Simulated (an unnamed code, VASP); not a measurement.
One calculation of HfGe, two programs

```
Hf Ge
1.0
     3.57164    0.00000    0.00000
     0.00000    3.57164    0.00000
     0.00000    0.00000    3.57164
Hf Ge
1 1
Direct
  0.00000 0.00000 0.00000
  0.50000 0.50000 0.50000
```

Alike in both runs: task single point; functional PBE; k mesh 7 × 7 × 7; occupations fermi-dirac, width 0.05 eV; no spin polarisation.

|  | VASP | unnamed code |
| --- | --- | --- |
| version | VASP 6.6.1 | unnamed code |
| potentials or method | VASP PAW PBE potentials, release 64 (Hf_pv, Ge_d), cutoff 500 eV | all-electron LAPW, scalar-relativistic |

VASP gave:

| Property | Result |
| --- | --- |
| gap on the k mesh at the Fermi level (eV) | none |
| pressure (GPa) | -15.2 |

Task: What did the unnamed code give for the same quantities?

Result: gap on the k mesh at the Fermi level (eV): none; pressure (GPa): -14.8.

A gap of «none» marks a metal or a gap that the smearing closes. The unnamed code ran all-electron here, and VASP with PAW potentials.

Neither program's run includes spin-orbit coupling.

Time and hardware:

|  | VASP | unnamed code |
| --- | --- | --- |
| wall time | not given | 13 s |
| run on | 1 core | 1 thread |
| processor | Intel Xeon 8481C | Intel Xeon at 2.5 GHz (Skylake/Cascade Lake) |
| launch command | `mpirun -np 1 vasp_std > vasp.out` | `dft run input.yaml --threads 1 --pin off --max-ram 3072MiB --backend cpu --events-out ev --progress --plain --runs-dir out` |

Each run was timed once on a shared host, so it is rough. A run may also have computed things that aren't shown. The unnamed code was a development build. These times show the scale of the cost.
